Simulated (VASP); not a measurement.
## C41O: single point with PBE+D3(BJ)

C41O, a slab with vacuum:

```
CELL_PARAMETERS angstrom
7.29465 0.00000 0.00000
-3.33177 7.86203 0.00000
0.00000 0.00000 23.58096
ATOMIC_POSITIONS crystal
C 0.25009 0.16670 0.16963
C 0.25009 0.66670 0.16963
C 0.75009 0.16670 0.16963
C 0.75009 0.66670 0.16963
C 0.24991 0.33330 0.16963
C 0.24991 0.83330 0.16963
C 0.74991 0.33330 0.16963
C 0.74991 0.83330 0.16963
C 0.25009 0.41670 0.22189
C 0.25009 0.91670 0.22189
C 0.75009 0.41670 0.22189
C 0.75009 0.91670 0.22189
C 0.24991 0.08330 0.22189
C 0.24991 0.58330 0.22189
C 0.74991 0.08330 0.22189
C 0.74991 0.58330 0.22189
C 0.25001 0.16766 0.27414
C 0.25001 0.66766 0.27414
C 0.75001 0.16766 0.27414
C 0.75001 0.66766 0.27414
C 0.24999 0.33234 0.27414
C 0.24999 0.83234 0.27414
C 0.74999 0.33234 0.27414
C 0.74999 0.83234 0.27414
C 0.25006 0.41832 0.32662
C 0.25006 0.91832 0.32662
C 0.75006 0.41832 0.32662
C 0.75006 0.91832 0.32662
C 0.24994 0.08168 0.32662
C 0.24994 0.58168 0.32662
C 0.74994 0.08168 0.32662
C 0.74994 0.58168 0.32662
C 0.24988 0.17722 0.37450
C 0.24988 0.67722 0.37450
C 0.74988 0.17722 0.37450
C 0.74988 0.67722 0.37450
C 0.25012 0.32278 0.37450
C 0.25012 0.82278 0.37450
C 0.75012 0.32278 0.37450
C 0.75012 0.82278 0.37450
C 0.62488 0.42722 0.55048
O 0.62488 0.42722 0.50172
```

| Item | Value |
| --- | --- |
| Program | VASP 6.6.1 |
| Task | single point |
| Functional | PBE |
| Dispersion | D3(BJ) |
| Potentials or basis | VASP PAW PBE potentials, release 64 (C, O) |
| Cutoff | 520 eV |
| k mesh | 4 × 4 × 1 |
| Occupations | gaussian, width 0.05 eV |
| Spin | no spin polarisation |
| Dipole correction | yes |
| Further INCAR settings | LREAL = Auto; ALGO = Normal; EDIFF = 1e-07; NBANDS = 112 |

```yaml
Largest_force: 6.693 eV/Å
Band_gap_on_the_k_mesh: 0.01 eV (least direct gap 0.03 eV)
Dispersion_energy_per_atom: -0.113 eV
```

Forces on the atoms (eV/Å):
```
C   -2.576  6.078  1.103
C   -2.576  6.078  1.103
C   -2.574  6.079  1.103
C   -2.578  6.076  1.103
C    2.576 -6.078  1.103
C    2.576 -6.078  1.104
C    2.574 -6.079  1.103
C    2.578 -6.076  1.103
C   -0.161  0.380 -1.156
C   -0.161  0.381 -1.157
C   -0.161  0.381 -1.155
C   -0.162  0.379 -1.157
C    0.162 -0.380 -1.156
C    0.162 -0.381 -1.157
C    0.159 -0.379 -1.156
C    0.162 -0.381 -1.156
C    0.003 -0.005  0.015
C    0.002 -0.005  0.016
C    0.004 -0.010  0.014
C    0.001 -0.002  0.015
C   -0.002  0.004  0.016
C   -0.002  0.004  0.017
C   -0.002  0.001  0.015
C   -0.003  0.006  0.016
C    0.003  0.020 -0.005
C    0.001  0.022 -0.010
C   -0.004  0.027  0.015
C    0.005  0.016 -0.009
C   -0.003 -0.019 -0.007
C   -0.002 -0.022 -0.010
C   -0.005 -0.006 -0.011
C    0.000 -0.027  0.006
C    0.035 -0.074  0.050
C    0.034 -0.079  0.050
C    0.024 -0.064  0.070
C    0.027 -0.048  0.023
C   -0.034  0.074  0.048
C   -0.034  0.078  0.048
C   -0.005  0.039 -0.003
C   -0.031  0.061  0.061
C    0.004  0.001 -0.740
O   -0.015  0.010  0.725
```

Levels at points of the mesh, in eV from the valence-band top:
| k point | band 81 | band 82 | band 83 | band 84 | band 85 | band 86 | band 87 | band 88 | band 89 | band 90 |
| --- | --- | --- | --- | --- | --- | --- | --- | --- | --- | --- |
| (0.00, 0.00, 0.00) | -0.94 | -0.87 | -0.80 | -0.20 | -0.02 | 0.04 | 0.58 | 0.64 | 0.74 | 0.95 |
| (0.50, 0.00, 0.00) | -1.25 | -0.91 | -0.91 | -0.14 | -0.13 | 0.24 | 0.24 | 0.83 | 0.85 | 1.07 |
| (0.00, 0.50, 0.00) | -1.32 | -1.03 | -1.03 | -1.02 | -1.02 | 0.58 | 0.58 | 0.60 | 0.61 | 1.46 |
| (0.50, 0.50, 0.00) | -1.21 | -1.11 | -1.11 | -0.76 | -0.76 | 0.48 | 0.48 | 0.70 | 0.70 | 1.36 |

Wall time 5.5 min on 1 × NVIDIA H100 80GB with 1 thread of AMD EPYC 7R13 Processor (Zen 3), on a shared host, peak memory 2.4 GiB.
